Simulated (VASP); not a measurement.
Input of a VASP 6.6.1 run:

INCAR

```
SYSTEM = CO2
ALGO = Normal ; EDIFF = 1E-6
ENCUT = 520 ; GGA_COMPAT = .False.
ISIF = 2 ; ISMEAR = 0
LASPH = .True. ; LCHARG = .True.
LELF = .True. ; LREAL = .False.
LVHAR = .True. ; LWAVE = .False.
NBANDS = 15 ; NELM = 120
NELMDL = -8 ; PREC = Accurate
SIGMA = 0.01
```

KPOINTS

```
k-points
0
Gamma
  1 1 1
  0 0 0
```

File POSCAR:

```
CO2
1.0
   12.0000000000      0.0000000000      0.0000000000
    0.0000000000     12.5000000000      0.0000000000
    0.0000000000      0.0000000000     13.0000000000
C O
1 2
Direct
    0.5000000000      0.5000000000      0.5000000000
    0.5000000000      0.5000000000      0.5900471973
    0.5000000000      0.5000000000      0.4099528027
```

Potentials or basis: VASP PAW LDA potentials, release 64 (C, O).

The run is started by

```console
$ cat potpaw_LDA.64/C/POTCAR potpaw_LDA.64/O/POTCAR > POTCAR
$ mpirun -np 1 vasp_gam > vasp.out
```

Question: Estimate the largest force.

Answer: 0.242 eV/Å.

Question: What does it give for the gap between the frontier levels?

Answer: 8.23 eV.

Forces on the atoms (eV/Å):
```
C    0.000  0.000  0.000
O    0.000  0.000 -0.242
O    0.000  0.000  0.242
```

Cost: the LDA single point behind this (3 atoms in its input) took 2 min of wall time on one MPI rank of Intel Xeon 6975P-C (Granite Rapids). The host was shared with other jobs, which can slow a run.
